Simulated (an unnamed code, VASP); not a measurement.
**BaO in VASP and in the unnamed code**

```
Ba O
1.0
     0.00000    2.78671    2.78671
     2.78671    0.00000    2.78671
     2.78671    2.78671    0.00000
Ba O
1 1
Direct
  0.00000 0.00000 0.00000
  0.50000 0.50000 0.50000
```

Alike in both runs: functional PBE; k mesh 8 × 8 × 8; occupations gaussian, width 0.02 eV; no spin polarisation.

The unnamed code relaxed the structure, and its values are those at the end. VASP's run is a single point on that final structure, the one shown.

```csv
,VASP,unnamed code
version,VASP 6.6.1,unnamed code
potentials or method,"VASP PAW PBE potentials, release 64 (Ba_sv, O_h)","scalar-relativistic, plane waves, PAW"
plane-wave cutoff (eV),1340,420
valence electrons in the cell,16,16
```

The unnamed code gave:

* gap on the k mesh at the Fermi level (eV): 2.10
* least direct gap on the mesh (eV): 2.10
* pressure (GPa): 0.0

**Question.** Estimate VASP's values.

**Answer.** gap on the k mesh at the Fermi level (eV): 2.04; least direct gap on the mesh (eV): 2.04; pressure (GPa): 1.5.

Neither program's run includes spin-orbit coupling.

Time and hardware:

|  | VASP | unnamed code |
| --- | --- | --- |
| wall time | not given | 13 s |
| run on | 1 core | 1 thread |
| processor | AMD EPYC 7571 | Intel Xeon at 2.5 GHz (Skylake/Cascade Lake) |
| launch command | `mpirun -np 1 vasp_std > vasp.out` | `dft run input.yaml --threads 1 --pin off --max-ram 2560MiB --backend cpu --events-out ev --progress --plain --runs-dir out` |

Each time is that of a single run on a shared host, so it is rough. The unnamed code's time covers its whole relaxation, of 4 steps. The unnamed code was a development build.
